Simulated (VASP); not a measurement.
# Mg (Fm-3m) in VASP: a series of runs

Runs on Mg. Level: LDA. Tasks: single point.

Everything below comes from runs of VASP 6.6.1. Logs are shortened: lines on timing, memory, paths and dates and some standing lists are left out, and cuts for length are marked.

## 1. The cell of the first run

Symmetry: Fm-3m, No. 225, cubic system. Conventional cell: a = 4.433 Å, b = 4.433 Å, c = 4.433 Å, α = 90.00°, β = 90.00°, γ = 90.00°. Mg (site symmetry m-3m) has 12 Mg at 3.13 Å within 4.1 Å.

This isn't the form of Mg at room conditions, which is hcp.

## 2. Single point, LDA (21.78 Å³/atom)

INCAR reads:

```
ALGO = Normal
EDIFF = 1E-6
ENCUT = 600
GGA_COMPAT = False
ISIF = 2
ISMEAR = -1
LASPH = True
LCHARG = False
LREAL = False
LWAVE = False
NBANDS = 7
NELM = 120
PREC = Accurate
SIGMA = 0.05
```

KPOINTS reads:

```
k-points
0
Gamma
  16 16 16
```

POSCAR reads:

```
Mg
1.0
    0.0000000000      2.2164650496      2.2164650496
    2.2164650496      0.0000000000      2.2164650496
    2.2164650496      2.2164650496      0.0000000000
Mg
1
Direct
    0.0000000000      0.0000000000      0.0000000000
```

Potentials or basis: VASP PAW LDA potentials, release 64 (Mg).

Started as:

```console
cat potpaw_LDA.64/Mg/POTCAR > POTCAR
mpirun -np 1 vasp_std > vasp.out
```

OUTCAR:

```text
EDIFF = 1E-6
   ENCUT = 600
   ISIF = 2
   ISMEAR = -1
   LASPH = True
   LREAL = False
   NELM = 120
   PREC = Accurate

 ion  position               nearest neighbor table
   1  0.000  0.000  0.000-

  LATTYP: Found a face centered cubic cell.
 ALAT       =     4.4329300992

  Lattice vectors:

 A1 = (   0.0000000000,   2.2164650496,   2.2164650496)
 A2 = (   2.2164650496,   0.0000000000,   2.2164650496)
 A3 = (   2.2164650496,   2.2164650496,   0.0000000000)

Analysis of symmetry for initial positions (statically):
=====================================================================
 Subroutine PRICEL returns:
 Original cell was already a primitive cell.

 Routine SETGRP: Setting up the symmetry group for a
 face centered cubic supercell.

 Subroutine GETGRP returns: Found 48 space group operations
 (whereof 48 operations were pure point group operations)
 out of a pool of 48 trial point group operations.

The static configuration has the point symmetry O_h .

Analysis of symmetry for dynamics (positions and initial velocities):
=====================================================================
 Subroutine PRICEL returns:
 Original cell was already a primitive cell.

 Routine SETGRP: Setting up the symmetry group for a
 face centered cubic supercell.

 Subroutine GETGRP returns: Found 48 space group operations
 (whereof 48 operations were pure point group operations)
 out of a pool of 48 trial point group operations.

The dynamic configuration has the point symmetry O_h .

 Subroutine INISYM returns: Found 48 space group operations
 (whereof 48 operations are pure point group operations),
 and found     1 'primitive' translations

----------------------------------------------------------------------------------------

                                     Primitive cell

  volume of cell :      21.7777

  direct lattice vectors                    reciprocal lattice vectors
     0.000000000  2.216465050  2.216465050    -0.225584428  0.225584428  0.225584428
     2.216465050  0.000000000  2.216465050     0.225584428 -0.225584428  0.225584428
     2.216465050  2.216465050  0.000000000     0.225584428  0.225584428 -0.225584428

  length of vectors
     3.134554934  3.134554934  3.134554934     0.390723690  0.390723690  0.390723690

  position of ions in fractional coordinates (direct lattice)
     0.000000000  0.000000000  0.000000000

  ion indices of the primitive-cell ions
   primitive index   ion index
                 1           1

----------------------------------------------------------------------------------------

 KPOINTS: k-points

Automatic generation of k-mesh.
 Grid dimensions read from file:
 generate k-points for:   16   16   16

 Generating k-lattice:

  Cartesian coordinates                     Fractional coordinates (reciprocal lattice)
    -0.014099027  0.014099027  0.014099027     0.062500000  0.000000000  0.000000000
     0.014099027 -0.014099027  0.014099027     0.000000000  0.062500000  0.000000000
     0.014099027  0.014099027 -0.014099027     0.000000000  0.000000000  0.062500000

  Length of vectors
     0.024420231  0.024420231  0.024420231

  Shift w.r.t. Gamma in fractional coordinates (k-lattice)
     0.000000000  0.000000000  0.000000000

 Subroutine IBZKPT returns following result:
 ===========================================

 Found    145 irreducible k-points:

 Following reciprocal coordinates:
            Coordinates               Weight
  0.000000  0.000000  0.000000      1.000000
  0.062500  0.000000  0.000000      8.000000
  0.125000  0.000000  0.000000      8.000000
  0.187500  0.000000  0.000000      8.000000
  0.250000  0.000000  0.000000      8.000000
  0.312500  0.000000  0.000000      8.000000
[... 16 lines left out ...]
 -0.125000  0.062500  0.000000     24.000000
 -0.062500  0.062500  0.000000     12.000000
 [... further k-points ...]
   k-points           NKPTS =    145   k-points in BZ     NKDIM =    145   number of bands    NBANDS=      7
   number of dos      NEDOS =    301   number of ions     NIONS =      1
   total plane-waves  NPLWV =  21952
   dimension x,y,z NGX =    28 NGY =   28 NGZ =   28
   dimension x,y,z NGXF=    56 NGYF=   56 NGZF=   56
   ions per type =               1
   NGX,Y,Z   is equivalent  to a cutoff of  14.85, 14.85, 14.85 a.u.
   NGXF,Y,Z  is equivalent  to a cutoff of  29.70, 29.70, 29.70 a.u.
 SYSTEM =  unknown system
   PREC   = accura    normal or accurate (medium, high low for compatibility)
   ISTART =      0    job   : 0-new  1-cont  2-samecut
   ICHARG =      2    charge: 1-file 2-atom 10-const
   ISPIN  =      1    spin polarized calculation?
   LNONCOLLINEAR =      F non collinear calculations
   LSORBIT =      F    spin-orbit coupling
   LASPH  =      T    aspherical Exc in radial PAW
   ENCUT  =  600.0 eV  44.10 Ry    6.64 a.u.   6.26  6.26  6.26*2*pi/ulx,y,z
   NELM   =    120;   NELMIN=  2; NELMDL= -5     # of ELM steps
   EDIFF  = 0.1E-05   stopping-criterion for ELM
   LREAL  =      F    real-space projection
   EDIFFG = 0.1E-04   stopping-criterion for IOM
   NSW    =      0    number of steps for IOM
   IBRION =     -1    ionic relax: 0-MD 1-quasi-New 2-CG
   NFREE  =      0    steps in history (QN), initial steepest desc. (CG)
   ISIF   =      2    stress and relaxation
   ISYM   =      2    0-nonsym 1-usesym 2-fastsym
   POTIM  = 0.5000    time-step for ionic-motion
   TEBEG  =    0.0;   TEEND  =   0.0 temperature during run
   PSTRESS=    0.0 pullay stress
   NELECT =       2.0000    total number of electrons
   NUPDOWN=      -1.0000    fix difference up-down
   EMIN   =  10.00;   EMAX   =-10.00  energy-range for DOS
   EFERMI =   0.00;   METHOD = LEGACY
   ISMEAR =    -1;   SIGMA  =   0.05  broadening in eV -4-tet -1-fermi 0-gaus
   EFERMI_NEDOS =   21; number of points for ismear=-14 and -15
   IALGO  =     38    algorithm
   IMIX   =      4    mixing-type and parameters
     AMIX     =   0.40;   BMIX     =  1.00
     AMIX_MAG =   1.60;   BMIX_MAG =  1.00
  volume/ion in A,a.u.               =      21.78       146.96
  Fermi-wavevector in a.u.,A,eV,Ry     =   0.738608  1.395767  7.422544  0.545542
  Thomas-Fermi vector in A             =   1.832571
   LORBIT       =      0    0 simple, 1 ext, 2 COOP (PROOUT), +10 PAW based schemes
   GGA     = CA    functional components
   LHFCALC =     F    Hartree Fock is set to
   AEXX    =    0.0000 exact exchange contribution
   IVDW    =     0    specifies the selected vdW correction
   LEPSILON=     F    determine dielectric tensor
   LRPA    =     F    only Hartree local field effects (RPA)
 non-spin polarized calculation
  energy-cutoff  :      600.00
  volume of cell :       21.78
 maximum number of plane-waves:       745
 NGX is ok and might be reduce to    28

 number of electron       2.0000000 magnetization

 Free energy of the ion-electron system (eV)
  ---------------------------------------------------
  ext. energy  EPLUGINS =         0.00000000
  ---------------------------------------------------
  free energy    TOTEN  =        -1.79667124 eV

  energy without entropy =       -1.79238559  energy(sigma->0) =       -1.79452841

 E-fermi :   2.7239     XC(G=0):  -8.8517

 val. band max:        2.7230464291   @ k =  -0.3750   0.4375   0.1250
 cond. band min:       2.7559751444   @ k =  -0.3125   0.3750   0.1250
 fundamental gap:      0.0329287153
 Fermi energy:         2.7238638632

 k-point     1 :       0.0000    0.0000    0.0000
  band No.  band energies     occupation
      1      -4.4013      2.00000
      2      15.3654      0.00000
      3      15.3654      0.00000
      4      15.3654      0.00000
      5      17.4524      0.00000
      6      17.4524      0.00000
      7      17.4524      0.00000

 k-point     2 :       0.0625    0.0000    0.0000
  band No.  band energies     occupation
      1      -4.3114      2.00000
      2      13.9708      0.00000
      3      15.1670      0.00000
      4      15.1670      0.00000
      5      17.5185      0.00000
      6      17.8002      0.00000
      7      17.8002      0.00000

 k-point     3 :       0.1250    0.0000    0.0000
  band No.  band energies     occupation
      1      -4.0423      2.00000
      2      11.8807      0.00000
      3      14.7915      0.00000
      4      14.7915      0.00000
      5      17.2586      0.00000
      6      18.6207      0.00000
      7      18.6207      0.00000

 k-point     4 :       0.1875    0.0000    0.0000
  band No.  band energies     occupation
      1      -3.5957      2.00000
      2       9.8016      0.00000
      3      14.4507      0.00000
      4      14.4507      0.00000
      5      16.9569      0.00000
      6      18.5781      0.00000
      7      18.5781      0.00000

 k-point     5 :       0.2500    0.0000    0.0000
  band No.  band energies     occupation
      1      -2.9740      2.00000
      2       7.8182      0.00000
      3      14.2116      0.00000
      4      14.2116      0.00000
      5      16.7200      0.00000
      6      17.5523      0.00000
      7      17.5523      0.00000
[... 161 lines left out ...]
 k-point    22 :      -0.1875    0.0625    0.0000
  band No.  band energies     occupation
      1      -3.3287      2.00000
      2       9.1752      0.00000
      3      12.7542      0.00000
      4      15.4225      0.00000
      5      17.2358      0.00000
      6      17.5128      0.00000
      7      18.4971      0.00000

 k-point    23 :      -0.1250    0.0625    0.0000
  band No.  band energies     occupation
      1      -3.8336      2.00000
      2      11.1824      0.00000
      3      13.1528      0.00000
      4      15.6141      0.00000
      5      17.7694      0.00000
      6      18.1438      0.00000
      7      18.3730      0.00000

 k-point    24 :      -0.0625    0.0625    0.0000
  band No.  band energies     occupation
      1      -4.1618      2.00000
      2      13.0291      0.00000
      3      13.8672      0.00000
      4      15.5978      0.00000
      5      17.6203      0.00000
      6      17.8466      0.00000
      7      18.4249      0.00000

 [... further k-points ...]

------------------------ aborting loop because EDIFF is reached ----------------------------------------

  FORCE on cell =-STRESS in cart. coord.  units (eV):
  Direction    XX          YY          ZZ          XY          YZ          ZX
  --------------------------------------------------------------------------------------
  -------------------------------------------------------------------------------------
  Total       -0.0437611     -0.0437611     -0.0437611      0.0000000      0.0000000      0.0000000
  in kB       -3.2194798     -3.2194798     -3.2194798      0.0000000      0.0000000      0.0000000
  external PRESSURE =      -3.2194798 kB  Pullay stress =       0.0000000 kB

 VOLUME and BASIS-vectors are now :
 -----------------------------------------------------------------------------
  energy-cutoff  :      600.00
  volume of cell :       21.78
      direct lattice vectors                 reciprocal lattice vectors
     0.000000000  2.216465050  2.216465050    -0.225584428  0.225584428  0.225584428
     2.216465050  0.000000000  2.216465050     0.225584428 -0.225584428  0.225584428
     2.216465050  2.216465050  0.000000000     0.225584428  0.225584428 -0.225584428

 POSITION                                       TOTAL-FORCE (eV/Angst)
 -----------------------------------------------------------------------------------
      0.00000      0.00000      0.00000         0.000000      0.000000      0.000000
 -----------------------------------------------------------------------------------
    total drift:                                0.000000     -0.000000     -0.000000

  FREE ENERGIE OF THE ION-ELECTRON SYSTEM (eV)
  ---------------------------------------------------
  free  energy   TOTEN  =        -1.7966712371 eV

  energy  without entropy=       -1.7923855879  energy(sigma->0) =       -1.79452841
```

Wall time 23 s (1 thread of Intel Xeon Platinum 8375C at 2.90GHz (Ice Lake), shared host); peak memory 0.15 GiB.

What came out:

* Free energy: -1.7967 eV
* Pressure: -0.3 GPa
* Band gap on the k mesh: zero (bands 1 and 2 overlap by 2.80 eV)

(Part 1 of 2 ends here.)

The gap in the log of VASP goes by the Fermi energy; the results here count the filled bands.